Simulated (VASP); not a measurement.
## CdTe: vibrations by perturbation theory with LDA

Crystal: CdTe.

```
CELL_PARAMETERS angstrom
0.00000 2.79706 2.79706
2.79706 0.00000 2.79706
2.79706 2.79706 0.00000
ATOMIC_POSITIONS crystal
Cd 0.00000 0.00000 0.00000
Te 0.75000 0.75000 0.75000
```

```yaml
Program: VASP 6.6.1
Task: vibrations by perturbation theory
Functional: LDA
Potentials_or_basis: VASP PAW LDA potentials, release 64 (Cd, Te)
Cutoff: 500 eV
k_mesh: 8 × 8 × 8
Occupations: gaussian, width 0.01 eV
Spin: no spin polarisation
Dipole_correction: no
Further_INCAR_settings: ALGO = Normal; EDIFF = 1e-08; IBRION = 8; NSW = 1
```

The electronic dielectric tensor (diagonal) is 9.43, the born charges (mean of the diagonal) is Cd +1.36; Te -1.36 e and the highest phonon frequency at Γ, LO-TO splitting left out is 283 cm⁻¹.

Phonon frequencies in cm⁻¹ (negative: imaginary):
| q point | frequencies |
| --- | --- |
| (0.000, 0.000, 0.000) | 0 0 0 283 283 283 |

Electronic dielectric tensor:
```
9.43 0.00 0.00
0.00 9.43 0.00
0.00 0.00 9.43
```

Born effective charge tensors (e):
atom 1, Cd
```
1.36 0.00 0.00
0.00 1.36 0.00
0.00 0.00 1.36
```
atom 2, Te
```
-1.36  0.00  0.00
 0.00 -1.36  0.00
 0.00  0.00 -1.36
```

It took 3 min on 1 thread of Intel Xeon 8481C (shared host), peak memory 0.28 GiB.

Caveat: the cell stands under pressure or tension, which shifts response properties.
